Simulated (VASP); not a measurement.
Input of a VASP 6.6.1 run:

INCAR

```
  PREC = Accurate
  ENCUT = 520
  EDIFF = 1E-8
  ISMEAR = -1
  SIGMA = 0.05
  LREAL = False
  LASPH = True
  NELM = 80
  ALGO = Normal
  ISIF = 2
  LWAVE = False
  LCHARG = False
  GGA = PS
  LEFG = True
  NBANDS = 18
```

Contents of KPOINTS:

```
Automatic mesh
0
Gamma
  9 9 9
```

The input POSCAR:

```
ScZn
1.0
    3.3340186900      0.0000000000      0.0000000000
    0.0000000000      3.3340186900      0.0000000000
    0.0000000000      0.0000000000      3.3340186900
Sc Zn
1 1
Direct
   -0.0150000000     -0.0150000000     -0.0150000000
    0.5150000000      0.5150000000      0.5150000000
```

Potentials or basis: VASP PAW PBE potentials, release 64 (Sc_sv, Zn).

Run with:

```sh
$ cat potpaw_PBE.64/Sc_sv/POTCAR potpaw_PBE.64/Zn/POTCAR > POTCAR
$ mpirun -np 1 vasp_std > vasp.out
```

Question: Predict the pressure.

Answer: -1.4 GPa.

Question: Estimate the largest force.

Answer: 0.664 eV/Å.

Forces in eV/Å, atoms in the order of the input:
```
Sc   0.383  0.383  0.383
Zn  -0.383 -0.383 -0.383
```

Caveat: the cell differs from its parent crystal (shortest bond scaled by 0.94); without QUAD_EFG the Cq values of the log hold for a quadrupole moment of 1 mb, not for the nuclei; the PAW data sets were made with another functional, which shifts forces and pressure a little.

Run time: the VASP run behind this (2 atoms in its input) took 55 s (wall time) on one MPI rank of Intel Xeon 6975P-C (Granite Rapids). The host was shared, so the time is rough.
